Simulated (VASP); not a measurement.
A run of VASP 6.6.1 is set up as follows.

File INCAR:

```
SYSTEM = InAs
  PREC = Accurate
  ENCUT = 400
  EDIFF = 1E-6
  ISMEAR = 0
  SIGMA = 0.05
  LREAL = .False.
  LASPH = .True.
  NELM = 120
  ALGO = Normal
  ISIF = 2
  LWAVE = .False.
  LCHARG = .True.
  LDIPOL = .True.
  IDIPOL = 3
  DIPOL = 0.5 0.5 0.398
  GGA = PE
  IVDW = 12
  LELF = .True.
  LVHAR = .True.
  LVACPOTAV = .True.
  NBANDS = 26
  GGA_COMPAT = .False.
  NELMDL = -8
```

File KPOINTS:

```
regular mesh
0
Gamma
  6 6 1
  0 0 0
```

POSCAR

```
InAs
1.0
    4.3353547912      0.0000000000      0.0000000000
   -2.1676773956      3.7545273836      0.0000000000
    0.0000000000      0.0000000000     18.8390652132
In As
2 2
Direct
    0.3333333333      0.6666666667      0.2744049425
    1.2222222222     -0.2222222222      0.5562412516
    0.6666666667      0.3333333333      0.2388653550
    0.8888888889      0.1111111111      0.5207016641
```

Potentials or basis: VASP PAW PBE potentials, release 64 (In_d, As).

The run is started by

```sh
$ cat potpaw_PBE.64/In_d/POTCAR potpaw_PBE.64/As/POTCAR > POTCAR
$ mpirun -np 1 vasp_std > vasp.out
```

Q: Estimate the dispersion energy per atom.

A: -0.161 eV.

Q: Predict the largest force.

A: 0.098 eV/Å.

Forces in eV/Å, atoms in the order of the input:
```
In   0.004 -0.003  0.097
In  -0.005  0.003 -0.024
As  -0.005  0.003 -0.005
As   0.006 -0.004 -0.068
```

Caveat: the cell differs from its parent crystal (layers slid over each other).

The PBE+D3(BJ) single point behind this (4 atoms in its input) needed 2.5 min of wall time on one MPI rank of Intel Xeon 8481C. The host was shared, so the time is rough.
